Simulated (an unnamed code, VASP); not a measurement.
Re in VASP and in the unnamed code

Contents of INCAR:

```
ALGO = Normal
EDIFF = 1E-6
ENCUT = 600
GGA = CA
GGA_COMPAT = F
ISIF = 2
ISMEAR = 1
LASPH = T
LCHARG = T
LELF = T
LREAL = F
LVHAR = T
LWAVE = F
NBANDS = 14
NELM = 120
PREC = Accurate
SIGMA = 1.0
```

The input KPOINTS:

```
k-points
0
Gamma
  13 13 7
```

The input POSCAR:

```
Re
1.0
    2.7391880258      0.0000000000      0.0000000000
   -1.3695940129      2.3722064161      0.0000000000
    0.0000000000      0.0000000000      4.4118668232
Re
2
Direct
    0.3333333333      0.6666666667      0.2500000000
    0.6666666667      0.3333333333      0.7500000000
```

Input for the unnamed code:

```yaml
crystal:
  lattice:
    - [2.7391880258, 0.0, 0.0]
    - [-1.3695940129, 2.3722064161, 0.0]
    - [0.0, 0.0, 4.4118668232]
  atoms:
    - { symbol: Re, position: [0.3333333333, 0.6666666667, 0.25] }
    - { symbol: Re, position: [0.6666666667, 0.3333333333, 0.75] }
hamiltonian:
  xc: lda
  pseudopotentials:
    kind: paw
    paw:
      Re: "pseudopotentials/Re.paw"
basis:
  ecutwfc: 420
  fft_grid_basis: typed
kpoints:
  mp_grid: { grid: [13, 13, 7], shift: [0, 0, 0] }
magnetization:
  spin_polarized: false
scf:
  occupations: { method: cold, width: 1.0 }
  lower_state_search: "off"
output:
  stress: true
  write_density: true
  write_potential: true
  elf: true
  volumetric_format: npy
```

Alike in both runs: task single point; functional LDA; k mesh 13 × 13 × 7; no spin polarisation.

|  | VASP | unnamed code |
| --- | --- | --- |
| version | VASP 6.6.1 | unnamed code |
| potentials or method | VASP PAW LDA potentials, release 64 (Re), cutoff 600 eV | plane waves (420 eV) with PAW, scalar-relativistic |
| occupations | methfessel-paxton of order 1, width 1 eV | cold, width 1 eV |
| valence electrons in the cell | 14 | 30 |

```tsv
	VASP	unnamed code	unnamed code less VASP
pressure (GPa)	1.4	-1.0	-2.45
traceless stress, the component that is largest in VASP (GPa)	-0.84	-0.33	+0.508
```

LDA's correlation is that of Perdew and Zunger in VASP and of Perdew and Wang (1992) in the unnamed code. VASP's potentials hold 14 valence electrons a cell and the unnamed code's 30, so a difference there can come from the potentials and not from the codes.

Spin-orbit coupling is off throughout.

Cost of the runs:

|  | VASP | unnamed code |
| --- | --- | --- |
| wall time | not given | 0.95 s |
| run on | 1 core | 2 threads |
| processor | Intel Xeon 6975P-C (Granite Rapids) | Intel Xeon 6975P-C (Granite Rapids) |
| launch command | `mpirun -np 1 vasp_std > vasp.out` | `dft run input.yaml --threads 2 --pin off --max-ram 5120MiB --backend cpu --events-out ev --progress --plain --runs-dir out` |

Each run was timed once on a shared host, so it is rough. A run may also have computed things that aren't shown. The unnamed code was a development build.
